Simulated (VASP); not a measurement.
Write the native input for VASP 6.6.1 that does the following.

```
Task                   : single point
Functional             : PBE
Potentials or basis    : VASP PAW PBE potentials, release 64 (Na_pv, Ta_pv, Sn_d, O)
Cutoff                 : 520 eV
k mesh                 : 5 × 5 × 4
Occupations            : gaussian, width 0.241 eV
Spin                   : no spin polarisation
Dipole correction      : no
Further INCAR settings : LREAL = Auto; ALGO = Normal; EDIFF = 1e-07; NBANDS = 76
```

The structure of NaTaSnO5 lies in POSCAR:

```
NaTaSnO5
1.0
    3.5533300000      4.6311490000      0.0000000000
    3.5533300000     -4.6311490000      0.0000000000
    3.2332610000      0.0000000000     -6.9788560000
Na Ta Sn O
2 2 2 10
Direct
    0.3259400000      0.6740600000      0.2500000000
    0.6740600000      0.3259400000      0.7500000000
    0.0000000000      0.0000000000      0.0000000000
    0.0000000000      0.0000000000      0.5000000000
    0.3175800000      0.6824200000      0.7500000000
    0.6824200000      0.3175800000      0.2500000000
    0.0663400000      0.9336600000      0.2500000000
    0.9336600000      0.0663400000      0.7500000000
    0.6340800000      0.7574200000      0.5888200000
    0.2425800000      0.3659200000      0.9111800000
    0.3659200000      0.2425800000      0.4111800000
    0.7574200000      0.6340800000      0.0888200000
    0.3030600000      0.8923800000      0.8876300000
    0.1076200000      0.6969400000      0.6123700000
    0.6969400000      0.1076200000      0.1123700000
    0.8923800000      0.3030600000      0.3876300000
```

The input as run:

INCAR

```
SYSTEM = NaTaSnO5
  ALGO = Normal
  EDIFF = 1E-7
  ENCUT = 520
  GGA = PE
  ISIF = 2
  ISMEAR = 0
  LASPH = .TRUE.
  LCHARG = .FALSE.
  LREAL = Auto
  LWAVE = .FALSE.
  NBANDS = 76
  NELM = 100
  PREC = Accurate
  SIGMA = 0.241
```

KPOINTS

```
k-points
0
G
  5 5 4
  0 0 0
```

Potentials or basis: VASP PAW PBE potentials, release 64 (Na_pv, Ta_pv, Sn_d, O).

The run is started by

```sh
$ cat potpaw_PBE.64/Na_pv/POTCAR potpaw_PBE.64/Ta_pv/POTCAR potpaw_PBE.64/Sn_d/POTCAR potpaw_PBE.64/O/POTCAR > POTCAR
$ mpirun -np 1 vasp_std > vasp.out
```

It gave:

| Property | Result |
| --- | --- |
| Pressure | 9.6 GPa |
| Largest force | 6.064 eV/Å |
| Band gap on the k mesh | 3.38 eV |

Caveat: the cell stands under pressure; spin-orbit coupling is left out, which moves the levels of the heavy elements; forces of over 1 eV/Å act on the atoms, so gaps and moduli don't describe the material at rest.

Wall time 21 min on 1 thread of Intel Xeon 8481C, with other jobs on the host, peak memory 0.59 GiB.
